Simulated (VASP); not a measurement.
# Ta (Im-3m) in VASP: further runs

The runs below take Ta through single point, with PBEsol.

All numbers are computed with VASP 6.6.1; they aren't measurements. Logs are shortened: lines on timing, memory, paths and dates and some standing lists are left out, and cuts for length are marked.

### 1 The cell of the first run

Symmetry: Im-3m, No. 229, cubic system. The conventional cell has a = 3.280 Å, b = 3.280 Å, c = 3.280 Å, α = 90.00°, β = 90.00°, γ = 90.00°. Within 3.7 Å of Ta (site symmetry m-3m) lie 14 Ta at 2.84 to 3.28 Å.

### 2 Single point, PBEsol

File INCAR:

```
SYSTEM = Ta
  PREC = Accurate
  ENCUT = 500
  EDIFF = 1E-6
  ISMEAR = 0
  SIGMA = 0.1
  LREAL = .FALSE.
  LASPH = .TRUE.
  NELM = 120
  ALGO = Normal
  ISIF = 2
  LWAVE = .FALSE.
  LCHARG = .FALSE.
  GGA = PS
  NBANDS = 12
  GGA_COMPAT = .FALSE.
```

File KPOINTS:

```
Automatic mesh
0
G
  8 8 8
  0 0 0
```

File POSCAR:

```
Ta
1.0
   -1.6400000000      1.6400000000      1.6400000000
    1.6400000000     -1.6400000000      1.6400000000
    1.6400000000      1.6400000000     -1.6400000000
Ta
1
Direct
    0.0000000000      0.0000000000      0.0000000000
```

Potentials or basis: VASP PAW PBE potentials, release 64 (Ta_pv).

The run is started by

```bash
$ cat potpaw_PBE.64/Ta_pv/POTCAR > POTCAR
$ mpirun -np 1 vasp_std > vasp.out
```

OUTCAR:

```text
SYSTEM = Ta
   PREC = Accurate
   ENCUT = 500
   EDIFF = 1E-6
   ISMEAR = 0
   LREAL = .FALSE.
   LASPH = .TRUE.
   NELM = 120
   ISIF = 2
   GGA = PS

 ion  position               nearest neighbor table
   1  0.000  0.000  0.000-

  LATTYP: Found a body centered cubic cell.
 ALAT       =     3.2800000000

  Lattice vectors:

 A1 = (  -1.6400000000,   1.6400000000,   1.6400000000)
 A2 = (   1.6400000000,  -1.6400000000,   1.6400000000)
 A3 = (   1.6400000000,   1.6400000000,  -1.6400000000)

Analysis of symmetry for initial positions (statically):
=====================================================================
 Subroutine PRICEL returns:
 Original cell was already a primitive cell.

 Routine SETGRP: Setting up the symmetry group for a
 body centered cubic supercell.

 Subroutine GETGRP returns: Found 48 space group operations
 (whereof 48 operations were pure point group operations)
 out of a pool of 48 trial point group operations.

The static configuration has the point symmetry O_h .

Analysis of symmetry for dynamics (positions and initial velocities):
=====================================================================
 Subroutine PRICEL returns:
 Original cell was already a primitive cell.

 Routine SETGRP: Setting up the symmetry group for a
 body centered cubic supercell.

 Subroutine GETGRP returns: Found 48 space group operations
 (whereof 48 operations were pure point group operations)
 out of a pool of 48 trial point group operations.

The dynamic configuration has the point symmetry O_h .

 Subroutine INISYM returns: Found 48 space group operations
 (whereof 48 operations are pure point group operations),
 and found     1 'primitive' translations

----------------------------------------------------------------------------------------

                                     Primitive cell

  volume of cell :      17.6438

  direct lattice vectors                    reciprocal lattice vectors
    -1.640000000  1.640000000  1.640000000     0.000000000  0.304878049  0.304878049
     1.640000000 -1.640000000  1.640000000     0.304878049  0.000000000  0.304878049
     1.640000000  1.640000000 -1.640000000     0.304878049  0.304878049  0.000000000

  length of vectors
     2.840563324  2.840563324  2.840563324     0.431162671  0.431162671  0.431162671

  position of ions in fractional coordinates (direct lattice)
     0.000000000  0.000000000  0.000000000

  ion indices of the primitive-cell ions
   primitive index   ion index
                 1           1

----------------------------------------------------------------------------------------

 KPOINTS: Automatic mesh

Automatic generation of k-mesh.
 Grid dimensions read from file:
 generate k-points for:    8    8    8

 Generating k-lattice:

  Cartesian coordinates                     Fractional coordinates (reciprocal lattice)
     0.000000000  0.038109756  0.038109756     0.125000000  0.000000000  0.000000000
     0.038109756  0.000000000  0.038109756     0.000000000  0.125000000  0.000000000
     0.038109756  0.038109756  0.000000000     0.000000000  0.000000000  0.125000000

  Length of vectors
     0.053895334  0.053895334  0.053895334

  Shift w.r.t. Gamma in fractional coordinates (k-lattice)
     0.000000000  0.000000000  0.000000000

 Subroutine IBZKPT returns following result:
 ===========================================

 Found     29 irreducible k-points:

 Following reciprocal coordinates:
            Coordinates               Weight
  0.000000  0.000000  0.000000      1.000000
  0.125000  0.000000  0.000000     12.000000
  0.250000  0.000000  0.000000     12.000000
  0.375000  0.000000  0.000000     12.000000
  0.500000  0.000000  0.000000      6.000000
  0.125000  0.125000  0.000000     24.000000
[... 16 lines left out ...]
 -0.250000  0.250000  0.250000      6.000000
 -0.375000  0.375000  0.250000     24.000000
 [... further k-points ...]
   k-points           NKPTS =     29   k-points in BZ     NKDIM =     29   number of bands    NBANDS=     12
   number of dos      NEDOS =    301   number of ions     NIONS =      1
   total plane-waves  NPLWV =  13824
   dimension x,y,z NGX =    24 NGY =   24 NGZ =   24
   dimension x,y,z NGXF=    48 NGYF=   48 NGZF=   48
   ions per type =               1
   NGX,Y,Z   is equivalent  to a cutoff of  14.05, 14.05, 14.05 a.u.
   NGXF,Y,Z  is equivalent  to a cutoff of  28.09, 28.09, 28.09 a.u.
 SYSTEM =  Ta
   PREC   = accura    normal or accurate (medium, high low for compatibility)
   ISTART =      0    job   : 0-new  1-cont  2-samecut
   ICHARG =      2    charge: 1-file 2-atom 10-const
   ISPIN  =      1    spin polarized calculation?
   LNONCOLLINEAR =      F non collinear calculations
   LSORBIT =      F    spin-orbit coupling
   LASPH  =      T    aspherical Exc in radial PAW
   ENCUT  =  500.0 eV  36.75 Ry    6.06 a.u.   5.18  5.18  5.18*2*pi/ulx,y,z
   NELM   =    120;   NELMIN=  2; NELMDL= -5     # of ELM steps
   EDIFF  = 0.1E-05   stopping-criterion for ELM
   LREAL  =      F    real-space projection
   EDIFFG = 0.1E-04   stopping-criterion for IOM
   NSW    =      0    number of steps for IOM
   IBRION =     -1    ionic relax: 0-MD 1-quasi-New 2-CG
   NFREE  =      0    steps in history (QN), initial steepest desc. (CG)
   ISIF   =      2    stress and relaxation
   ISYM   =      2    0-nonsym 1-usesym 2-fastsym
   POTIM  = 0.5000    time-step for ionic-motion
   TEBEG  =    0.0;   TEEND  =   0.0 temperature during run
   PSTRESS=    0.0 pullay stress
   NELECT =      11.0000    total number of electrons
   NUPDOWN=      -1.0000    fix difference up-down
   EMIN   =  10.00;   EMAX   =-10.00  energy-range for DOS
   EFERMI =   0.00;   METHOD = LEGACY
   ISMEAR =     0;   SIGMA  =   0.10  broadening in eV -4-tet -1-fermi 0-gaus
   EFERMI_NEDOS =   21; number of points for ismear=-14 and -15
   IALGO  =     38    algorithm
   IMIX   =      4    mixing-type and parameters
     AMIX     =   0.40;   BMIX     =  1.00
     AMIX_MAG =   1.60;   BMIX_MAG =  1.00
  volume/ion in A,a.u.               =      17.64       119.07
  Fermi-wavevector in a.u.,A,eV,Ry     =   1.398541  2.642859 26.611867  1.955917
  Thomas-Fermi vector in A             =   2.521689
   LORBIT       =      0    0 simple, 1 ext, 2 COOP (PROOUT), +10 PAW based schemes
   GGA     = PS    functional components
   LHFCALC =     F    Hartree Fock is set to
   AEXX    =    0.0000 exact exchange contribution
   IVDW    =     0    specifies the selected vdW correction
   LEPSILON=     F    determine dielectric tensor
   LRPA    =     F    only Hartree local field effects (RPA)
 non-spin polarized calculation
 Gauss-broadening in eV      SIGMA  =   0.10
  energy-cutoff  :      500.00
  volume of cell :       17.64
 maximum number of plane-waves:       466
 NGX is ok and might be reduce to    24

 number of electron      11.0000002 magnetization

 Free energy of the ion-electron system (eV)
  ---------------------------------------------------
  ext. energy  EPLUGINS =         0.00000000
  ---------------------------------------------------
  free energy    TOTEN  =       -12.58304960 eV

  energy without entropy =      -12.57970687  energy(sigma->0) =      -12.58137823

 E-fermi :   5.4791     XC(G=0): -12.8307

 val. band max:        5.3882225895   @ k =   0.2500   0.0000   0.0000
 cond. band min:       5.5214141726   @ k =  -0.2500   0.2500   0.1250
 fundamental gap:      0.1331915831
 Fermi energy:         5.4791123577

 k-point     1 :       0.0000    0.0000    0.0000
  band No.  band energies     occupation
      1     -27.4332      2.00000
      2     -27.4332      2.00000
      3     -27.4332      2.00000
      4      -2.5219      2.00000
      5       6.2192      0.00000
      6       6.2192      0.00000
      7       6.2192      0.00000
      8       9.5611      0.00000
      9       9.5611      0.00000
     10      20.6232      0.00000
     11      20.6232      0.00000
     12      20.6232      0.00000

 k-point     2 :       0.1250    0.0000    0.0000
  band No.  band energies     occupation
      1     -27.6338      2.00000
      2     -27.4949      2.00000
      3     -27.4345      2.00000
      4      -1.8267      2.00000
      5       5.7850      0.00002
      6       6.0346      0.00000
      7       6.9179      0.00000
      8       9.0093      0.00000
      9       9.5740      0.00000
     10      20.2500      0.00000
     11      21.1767      0.00000
     12      21.8408      0.00000

 k-point     3 :       0.2500    0.0000    0.0000
  band No.  band energies     occupation
      1     -28.0945      2.00000
      2     -27.6408      2.00000
      3     -27.4375      2.00000
      4      -0.1818      2.00000
      5       4.8952      2.00000
      6       5.3882      1.80134
      7       8.8986      0.00000
      8       8.9675      0.00000
      9       9.7534      0.00000
     10      20.2428      0.00000
     11      20.8615      0.00000
     12      22.5844      0.00000

 k-point     4 :       0.3750    0.0000    0.0000
  band No.  band energies     occupation
      1     -28.5263      2.00000
      2     -27.7829      2.00000
      3     -27.4407      2.00000
      4       0.9159      2.00000
      5       4.1558      2.00000
      6       5.9329      0.00000
      7       9.4819      0.00000
      8      10.2001      0.00000
      9      11.6986      0.00000
     10      18.6365      0.00000
     11      19.1944      0.00000
     12      20.2900      0.00000

 k-point     5 :       0.5000    0.0000    0.0000
  band No.  band energies     occupation
      1     -28.6977      2.00000
      2     -27.8407      2.00000
      3     -27.4421      2.00000
      4       1.0079      2.00000
      5       3.8809      2.00000
      6       7.1948      0.00000
      7       9.4562      0.00000
      8      10.5110      0.00000
      9      13.5178      0.00000
     10      17.5433      0.00000
     11      17.5455      0.00000
     12      20.2710      0.00000
[... 228 lines left out ...]
      1     -28.3504      2.00000
      2     -28.3504      2.00000
      3     -27.6798      2.00000
      4       3.7475      2.00000
      5       3.7475      2.00000
      6       3.9381      2.00000
      7      10.0634      0.00000
      8      10.0634      0.00000
      9      15.1889      0.00000
     10      17.8019      0.00000
     11      17.8019      0.00000
     12      20.2596      0.00000

 k-point    22 :       0.2500    0.2500    0.2500
  band No.  band energies     occupation
      1     -28.0735      2.00000
      2     -28.0735      2.00000
      3     -28.0735      2.00000
      4       4.2528      2.00000
      5       4.2528      2.00000
      6       4.2528      2.00000
      7      10.6894      0.00000
      8      10.6894      0.00000
      9      12.7692      0.00000
     10      18.6389      0.00000
     11      18.6389      0.00000
     12      18.6389      0.00000

 k-point    23 :      -0.2500    0.2500    0.2500
  band No.  band energies     occupation
      1     -28.1199      2.00000
      2     -27.8656      2.00000
      3     -27.8656      2.00000
      4       1.7645      2.00000
      5       4.4782      2.00000
      6       6.7688      0.00000
      7       6.7688      0.00000
      8       8.7537      0.00000
      9      10.6375      0.00000
     10      20.1723      0.00000
     11      20.4380      0.00000
     12      25.3177      0.00000

 k-point    24 :      -0.3750    0.3750    0.2500
  band No.  band energies     occupation
      1     -28.3779      2.00000
      2     -28.0191      2.00000
      3     -27.9045      2.00000
      4       2.6176      2.00000
      5       3.4354      2.00000
      6       6.7780      0.00000
      7       7.4812      0.00000
      8      11.0552      0.00000
      9      11.1620      0.00000
     10      19.7723      0.00000
     11      20.2957      0.00000
     12      22.1580      0.00000

 [... further k-points ...]

------------------------ aborting loop because EDIFF is reached ----------------------------------------

  FORCE on cell =-STRESS in cart. coord.  units (eV):
  Direction    XX          YY          ZZ          XY          YZ          ZX
  --------------------------------------------------------------------------------------
  -------------------------------------------------------------------------------------
  Total       -0.1607538     -0.1607538     -0.1607538     -0.0000000     -0.0000000      0.0000000
  in kB      -14.5975630    -14.5975630    -14.5975630     -0.0000000     -0.0000000      0.0000000
  external PRESSURE =     -14.5975630 kB  Pullay stress =       0.0000000 kB

 VOLUME and BASIS-vectors are now :
 -----------------------------------------------------------------------------
  energy-cutoff  :      500.00
  volume of cell :       17.64
      direct lattice vectors                 reciprocal lattice vectors
    -1.640000000  1.640000000  1.640000000     0.000000000  0.304878049  0.304878049
     1.640000000 -1.640000000  1.640000000     0.304878049  0.000000000  0.304878049
     1.640000000  1.640000000 -1.640000000     0.304878049  0.304878049  0.000000000

 POSITION                                       TOTAL-FORCE (eV/Angst)
 -----------------------------------------------------------------------------------
      0.00000      0.00000      0.00000        -0.000000     -0.000000     -0.000000
 -----------------------------------------------------------------------------------
    total drift:                                0.000000      0.000000     -0.000000

  FREE ENERGIE OF THE ION-ELECTRON SYSTEM (eV)
  ---------------------------------------------------
  free  energy   TOTEN  =       -12.5830496002 eV

  energy  without entropy=      -12.5797068673  energy(sigma->0) =      -12.58137823
```

Wall time 4.5 s (1 thread of Intel Xeon 8481C, shared host); peak memory 0.14 GiB.

Results:

```
Free energy            : -12.5830 eV
Pressure               : -1.5 GPa
Band gap on the k mesh : zero (an odd number of electrons rules out a gap without spin polarisation)
```

Levels at points of the mesh, in eV from the Fermi level:
| k point | band 1 | band 2 | band 3 | band 4 | band 5 | band 6 | band 7 | band 8 | band 9 | band 10 |
| --- | --- | --- | --- | --- | --- | --- | --- | --- | --- | --- |
| (0.00, 0.00, 0.00) | -32.91 | -32.91 | -32.91 | -8.00 | 0.74 | 0.74 | 0.74 | 4.08 | 4.08 | 15.14 |
| (0.50, 0.00, 0.00) | -34.18 | -33.32 | -32.92 | -4.47 | -1.60 | 1.72 | 3.98 | 5.03 | 8.04 | 12.06 |
| (0.50, 0.50, 0.50) | -33.79 | -33.79 | -33.79 | -3.93 | -3.93 | 7.04 | 7.04 | 7.04 | 8.86 | 8.86 |

Caveat: the PAW data sets were made with another functional, which shifts forces and pressure a little; spin-orbit coupling is left out, which moves the levels of the heavy elements.

[end of part 1 of 2]

The gap in the log of VASP goes by the Fermi energy; the results here count the filled bands.